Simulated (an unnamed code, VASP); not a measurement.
One calculation of Hf, two programs

File POSCAR:

```
Hf
1.0
    3.1925545807      0.0000000000      0.0000000000
   -1.5962772903      2.7648333698      0.0000000000
    0.0000000000      0.0000000000      5.0813085874
Hf
2
Direct
    0.3333333333      0.6666666667      0.2500000000
    0.6666666667      0.3333333333      0.7500000000
```

File INCAR.step1:

```
  PREC = Accurate
  ENCUT = 600
  ISMEAR = 0
  SIGMA = 0.1
  LREAL = F
  LASPH = T
  NELM = 80
  GGA = PE
  ALGO = Normal
  EDIFF = 1E-4
  LWAVE = T
  LCHARG = F
```

The input INCAR.step2:

```
  PREC = Accurate
  ENCUT = 600
  EDIFF = 1E-6
  ISMEAR = 0
  SIGMA = 0.1
  LREAL = F
  LASPH = T
  NELM = 80
  ALGO = Normal
  ISIF = 3
  LWAVE = F
  LCHARG = F
  METAGGA = R2SCAN
  LMIXTAU = T
  IBRION = 2
  NSW = 80
  EDIFFG = -0.01
  ISTART = 1
```

File KPOINTS:

```
Automatic mesh
0
Gamma
  18 18 8
```

Input for the unnamed code:

```yaml
crystal:
  lattice:
    - [3.1925545807, 0.0, 0.0]
    - [-1.5962772903, 2.7648333698, 0.0]
    - [0.0, 0.0, 5.0813085874]
  atoms:
    - { symbol: Hf, position: [0.3333333333, 0.6666666667, 0.25] }
    - { symbol: Hf, position: [0.6666666667, 0.3333333333, 0.75] }
basis:
  ecutwfc: 500
kpoints:
  mp_grid: { grid: [18, 18, 8] }
hamiltonian:
  xc: r2scan
scf:
  occupations: { method: gaussian, width: 0.1 }
output:
  forces: true
  stress: true
  eigenvalues: true
  write_density: true
  write_potential: true
  elf: true
  volumetric_format: npy
relax:
  adjacent_minimum: "off"
  f_tol: 0.01
  max_steps: 60
  cell: { stress_tol: 0.1 }
```

Alike in both runs: task relaxation of cell and atoms; functional r2SCAN; k mesh 18 × 18 × 8; occupations gaussian, width 0.1 eV; no spin polarisation.

|  | VASP | unnamed code |
| --- | --- | --- |
| version | VASP 6.6.1 | unnamed code |
| potentials or method | VASP PAW PBE potentials, release 64 (Hf_pv) | scalar-relativistic, plane waves, PAW |
| plane-wave cutoff (eV) | 600 | 500 |
| valence electrons in the cell | 20 | 52 |

|  | VASP | unnamed code | unnamed code less VASP |
| --- | --- | --- | --- |
| gap on the k mesh at the Fermi level, each at its own relaxed structure (eV) | none | none | - |
| relaxed volume (Å³/atom) | 22.23 | 22.36 | +0.123 |
| relaxed length of the cell vector where the two differ most in proportion (Å) | 5.031 | 5.044 | +0.0136 |

VASP's potentials were made for PBE, not for r2SCAN. A gap of «none» marks a metal or a gap that the smearing closes. VASP's potentials hold 20 valence electrons a cell and the unnamed code's 52, so a difference there can come from the potentials and not from the codes.

Spin-orbit coupling is off throughout.

Time and hardware:

- unnamed code: 133 s of wall time on 1 thread of a virtual AMD Turin (Zen 5), started by `dft run input.yaml --threads 1 --pin off --max-ram 2560MiB --backend cpu --events-out ev --progress --plain --runs-dir out`.

Each run was timed once on a host shared with other jobs, which can slow it. The unnamed code's time covers its whole relaxation, of 4 steps. The unnamed code was a development build. These times show the scale of the cost.
